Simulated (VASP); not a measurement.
Wanted: the native input for a VASP 6.6.1 run.

* Task: single point
* Functional: PBE
* Potentials or basis: VASP PAW PBE potentials, release 64 (K_sv, Te, Ir)
* Cutoff: 520 eV
* k mesh: 6 × 6 × 6
* Occupations: gaussian, width 0.1 eV
* Spin: no spin polarisation
* Dipole correction: no
* Further INCAR settings: ALGO = Normal; EDIFF = 1e-06; NBANDS = 23

The structure of KTe2Ir lies in POSCAR:

```
KTe2Ir
1.0
   -2.4451911000      2.4451911000      4.4253122700
    2.4451911000     -2.4451911000      4.4253122700
    2.4451911000      2.4451911000     -4.4253122700
K Te Ir
1 2 1
Direct
    0.5000000000      0.5000000000      0.0000000000
    0.7500000000      0.2500000000      0.5000000000
    0.2500000000      0.7500000000      0.5000000000
    0.0000000000      0.0000000000      0.0000000000
```

One way to write it, as run:

INCAR

```
PREC = Accurate
ENCUT = 520
EDIFF = 1E-6
ISMEAR = 0
SIGMA = 0.1
LREAL = F
LASPH = T
NELM = 100
ALGO = Normal
ISIF = 2
LWAVE = F
LCHARG = F
GGA = PE
NBANDS = 23
```

KPOINTS

```
regular mesh
0
Gamma
  6 6 6
```

Potentials or basis: VASP PAW PBE potentials, release 64 (K_sv, Te, Ir).

Command:

```bash
$ cat potpaw_PBE.64/K_sv/POTCAR potpaw_PBE.64/Te/POTCAR potpaw_PBE.64/Ir/POTCAR > POTCAR
$ mpirun -np 1 vasp_std > vasp.out
```

It gave:

```yaml
Pressure: -3.7 GPa
Band_gap_on_the_k_mesh: zero (band 15 reaches 6.26 eV, above the bottom of band 16 at 5.25 eV)
```

Caveat: spin-orbit coupling is left out, which moves the levels of the heavy elements.

It took 90 s on 1 thread of Intel Xeon 6975P-C, on a shared host, peak memory 0.31 GiB.
